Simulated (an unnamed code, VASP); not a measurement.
**Bi2Se3 in VASP and in the unnamed code**

```
Bi Se
1.0
     2.07502    1.19802    9.42332
    -2.07502    1.19802    9.42332
     0.00000   -2.39603    9.42332
Bi Se
2 3
Direct
  0.40116 0.40116 0.40116
  0.59884 0.59884 0.59884
  0.00000 0.00000 0.00000
  0.20994 0.20994 0.20994
  0.79006 0.79006 0.79006
```

Alike in both runs: functional PBE; dispersion D3(BJ); k mesh 6 × 6 × 6; occupations gaussian, width 0.1 eV; no spin polarisation.

The unnamed code relaxed the structure, and its values are those at the end. VASP's run is a single point on that final structure, the one shown.

```csv
,VASP,unnamed code
version,VASP 6.6.1,unnamed code
potentials or method,"VASP PAW PBE potentials, release 64 (Bi_d, Se)","scalar-relativistic, plane waves, PAW"
plane-wave cutoff (eV),520,420
valence electrons in the cell,48,78
```

```csv
,VASP,unnamed code,unnamed code less VASP
gap on the k mesh at the Fermi level (eV),0.13,0.14,+0.002
least direct gap on the mesh (eV),0.13,0.14,+0.002
pressure (GPa),0.0,0.0,-0.02
rms of the force components (eV/Å),0.008,0.006,-0.0025
```

VASP's potentials hold 48 valence electrons a cell and the unnamed code's 78, so a difference there can come from the potentials and not from the codes.

Spin-orbit coupling is off throughout.

Cost of the runs:

- unnamed code: 13 s of wall time on 4 threads of an Intel Xeon at 2.8 GHz (Skylake/Cascade Lake), started by `dft run input.yaml --threads 4 --pin off --max-ram 9216MiB --backend cpu --events-out ev --progress --plain --runs-dir out`.

Each run was timed once on a shared host, so it is rough. The unnamed code's time covers its whole relaxation, of 5 steps. The unnamed code was a development build.
